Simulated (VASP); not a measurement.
Wanted: the native input for a VASP 6.6.1 run.

| Property | Result |
| --- | --- |
| Task | single point |
| Functional | PBE |
| Potentials or basis | VASP PAW PBE potentials, release 64 (W_sv, C_h) |
| Cutoff | 1300 eV |
| k mesh | 18 × 18 × 16 |
| Occupations | gaussian, width 0.15 eV |
| Spin | no spin polarisation |
| Dipole correction | no |
| Further INCAR settings | ALGO = Normal; EDIFF = 1e-06; NBANDS = 16 |

The structure of WC lies in POSCAR:

```
WC
1.0
    2.9150039432      0.0000000000      0.0000000000
   -1.4575019716      2.4993483877      0.0000000000
    0.0000000000      0.0000000000      2.8290000000
W C
1 1
Direct
    0.0000000000      0.0000000000      0.0000000000
    0.6666666667      0.3333333333      0.5000000000
```

This cell differs from its parent crystal: strain +0.0050 x Voigt [1, -1, 0, 0, 0, 0].

One way to write it, as run:

INCAR

```
SYSTEM = WC
ALGO = Normal
EDIFF = 1E-6
ENCUT = 1300
GGA = PE
GGA_COMPAT = .FALSE.
ISIF = 2
ISMEAR = 0
LASPH = .TRUE.
LCHARG = .FALSE.
LREAL = .FALSE.
LWAVE = .FALSE.
NBANDS = 16
NELM = 120
PREC = Accurate
SIGMA = 0.15
```

KPOINTS

```
k-points
0
G
  18 18 16
  0 0 0
```

Potentials or basis: VASP PAW PBE potentials, release 64 (W_sv, C_h).

Run with:

```console
$ cat potpaw_PBE.64/W_sv/POTCAR potpaw_PBE.64/C_h/POTCAR > POTCAR
$ mpirun -np 1 vasp_std > vasp.out
```

It gave:

```
Pressure               : 9.6 GPa
Largest force          : 0.063 eV/Å
Band gap on the k mesh : zero (bands 9 and 10 overlap by 1.23 eV)
```

Caveat: the cell differs from its parent crystal (strain +0.0050 x Voigt [1, -1, 0, 0, 0, 0]); the stress differs along the axes, from 7 to 12 GPa; spin-orbit coupling is left out, which moves the levels of the heavy elements.

It took 5 min on 1 thread of Intel(R) Xeon(R) 6975P-C (Granite Rapids) (shared host), peak memory 1.1 GiB.
